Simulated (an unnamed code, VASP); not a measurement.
# Sn2TeO3 in VASP and in the unnamed code

```
CELL_PARAMETERS angstrom
2.89461 1.67120 4.09892
-2.89461 1.67120 4.09892
0.00000 -3.34240 4.09892
ATOMIC_POSITIONS crystal
Sn 0.72937 0.72937 0.72937
Sn 0.27063 0.27063 0.27063
Te 0.00000 0.00000 0.00000
O 0.00000 0.50000 0.00000
O 0.50000 0.00000 0.00000
O 0.00000 0.00000 0.50000
```

Change from the starting cell: species swapped into the Er2AlCo3 type (R-3m, No. 166).

Alike in both runs: functional PBE; k mesh 3 × 3 × 3; occupations gaussian, width 0.15 eV; no spin polarisation.

The unnamed code relaxed the structure, and its values are those at the end. VASP's run is a single point on that final structure, the one shown.

|  | VASP | unnamed code |
| --- | --- | --- |
| version | VASP 6.6.1 | unnamed code |
| potentials or method | VASP PAW PBE potentials, release 64 (Sn_d, Te, O) | scalar-relativistic, plane waves, PAW |
| plane-wave cutoff (eV) | 600 | 420 |
| valence electrons in the cell | 52 | 62 |

VASP gave:

- gap on the k mesh at the Fermi level (eV): none
- pressure (GPa): 0.4
- rms of the force components (eV/Å): 0.024

**Question.** Estimate the unnamed code's values.

**Answer.** gap on the k mesh at the Fermi level (eV): none; pressure (GPa): 0.3; rms of the force components (eV/Å): 0.003.

A gap of «none» marks a metal or a gap that the smearing closes. With one functional, cell and mesh, what is left measures potentials, basis and numerics. VASP's potentials hold 52 valence electrons a cell and the unnamed code's 62, so a difference there can come from the potentials and not from the codes.

The k mesh is coarse, so the values compare programs but aren't converged. Neither program's run includes spin-orbit coupling.

How long it took:

- unnamed code: 32 s of wall time on 1 thread of an Arm Neoverse V1, started by `dft run input.yaml --threads 1 --pin off --max-ram 2560MiB --backend cpu --events-out ev --progress --plain --runs-dir out`.

Each time is that of a single run on a host shared with other jobs, which can slow it. The unnamed code's time covers its whole relaxation, of 14 steps. The unnamed code was a development build.
